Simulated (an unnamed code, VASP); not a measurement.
# C: VASP beside the unnamed code

```
C
1.0
    -2.12942   -1.22943    0.00886
     1.39503    0.00000   -3.63240
     4.28343   -9.01583    3.60876
C
10
Direct
  0.81109 0.16663 0.06667
  0.34442 0.36663 0.26667
  0.87776 0.56663 0.46667
  0.41109 0.76663 0.66667
  0.94442 0.96663 0.86667
  0.45558 0.03337 0.93333
  0.32224 0.23337 0.13333
  0.85558 0.43337 0.33333
  0.38891 0.63337 0.53333
  0.92224 0.83337 0.73333
```

Alike in both runs: task single point; functional PBEsol; k mesh 11 × 7 × 3; occupations gaussian, width 0.05 eV; no spin polarisation.

|  | VASP | unnamed code |
| --- | --- | --- |
| version | VASP 6.6.1 | unnamed code |
| potentials or method | VASP PAW PBE potentials, release 64 (C) | scalar-relativistic, plane waves, PAW |
| plane-wave cutoff (eV) | 520 | 420 |
| valence electrons in the cell | 40 | 40 |

The unnamed code gave:

- gap on the k mesh at the Fermi level (eV): 0.02
- least direct gap on the mesh (eV): 0.02
- pressure (GPa): 0.7
- traceless stress, the component that is largest in VASP (GPa): -19.29
- rms of the force components (eV/Å): 1.993

**Question.** What did VASP give for the same quantities?

**Answer.** gap on the k mesh at the Fermi level (eV): 0.02; least direct gap on the mesh (eV): 0.02; pressure (GPa): 1.3; traceless stress, the component that is largest in VASP (GPa): -19.22; rms of the force components (eV/Å): 1.990.

VASP's potentials were made for PBE, not for PBEsol. Atom by atom the forces differ by 0.010 eV/Å (rms over components).

Time and hardware:

- unnamed code: 15 s of wall time on 2 threads of an AMD EPYC 7R43 (Zen 3), started by `dft run input.yaml --threads 2 --pin off --max-ram 5120MiB --backend cpu --events-out ev --progress --plain --runs-dir out`.

Each time is that of a single run on a shared host, so it is rough. A time includes anything else that the run computed. The unnamed code was a development build. These times show the scale of the cost.
